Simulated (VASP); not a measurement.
# I: relaxation of cell and atoms with BLYP

Crystal: I.

```xyz
1
Lattice="2.5383 -3.7066 0.0000 2.5383 3.7066 0.0000 -1.6209 0.0000 2.3811" Properties=species:S:1:pos:R:3 pbc="T T T"
I     1.7279    0.0000    1.1905
```

```
Program                : VASP 6.6.1
Task                   : relaxation of cell and atoms
Functional             : BLYP
Potentials or basis    : VASP PAW PBE potentials, release 64 (I)
Cutoff                 : 600 eV
k mesh                 : 7 × 7 × 11
Occupations            : fermi-dirac, width 0.05 eV
Spin                   : no spin polarisation
Dipole correction      : no
Further INCAR settings : ALGO = Normal; EDIFF = 1e-07; IBRION = 2; EDIFFG = -0.005; NSW = 80; ISIF = 3
```

```json
{
 "Relaxed cell": "a = 7.159 Å, b = 7.159 Å, c = 2.981 Å, α = 102.14°, β = 102.14°, γ = 117.40°",
 "Space group after relaxing (to 0.1 Å)": "Immm (No. 71)",
 "Energy gained by relaxing": "126.3 meV/atom",
 "Ionic steps": "41",
 "Pressure after relaxing": "0.0 GPa",
 "Band gap on the k mesh": "zero (an odd number of electrons rules out a gap without spin polarisation)"
}
```

The path:
```
step  energy change (eV)  largest force (eV/Å)  pressure (GPa)  volume (Å³)
   1              0.0000                0.0000            3.11        44.81
   3             -0.0427                0.0000            0.51        48.45
   5             -0.0798                0.0000            0.32        54.54
   7             -0.1064                0.0000           -0.04        68.31
   9             -0.1077                0.0000           -0.05        69.80
  11             -0.1159                0.0000           -0.14        84.02
  13             -0.1234                0.0000           -0.06       107.62
  15             -0.1239                0.0000            0.03       109.21
  17             -0.1240                0.0000            0.03       110.79
  19             -0.1241                0.0000           -0.02       113.72
  21             -0.1242                0.0000           -0.01       113.67
  23             -0.1246                0.0000           -0.01       115.09
  25             -0.1256                0.0000           -0.06       120.63
  27             -0.1258                0.0000           -0.07       123.45
  29             -0.1258                0.0000           -0.07       123.69
  31             -0.1261                0.0000           -0.04       124.78
  33             -0.1262                0.0000           -0.01       125.74
  35             -0.1262                0.0000            0.00       125.77
  37             -0.1262                0.0000            0.00       125.69
  39             -0.1262                0.0000            0.00       125.36
  41             -0.1263                0.0000            0.00       124.03
```

Final structure:
```
I
1.0
     3.65389   -6.11719    0.69298
     3.65389    6.11719    0.69298
    -1.69299    0.00000    2.45334
I
1
Direct
  0.50000 0.50000 0.50000
```

Levels at points of the mesh, in eV from the Fermi level:
| k point | band 1 | band 2 | band 3 | band 4 | band 5 | band 6 | band 7 |
| --- | --- | --- | --- | --- | --- | --- | --- |
| (0.00, 0.00, 0.00) | -12.73 | -1.94 | -1.94 | 3.41 | 4.47 | 6.73 | 6.86 |

It took 25 min on 1 thread of Intel(R) Xeon(R) Platinum 8559C (Emerald Rapids) (shared host), peak memory 0.22 GiB.

Caveat: the volume moved by over 15 % at a fixed basis, so the end points are rough; the PAW data sets were made with another functional, which shifts forces and pressure a little; spin-orbit coupling is left out, which moves the levels of the heavy elements; an odd number of electrons without spin polarisation forces a metal; a magnetic or distorted state may lie lower.
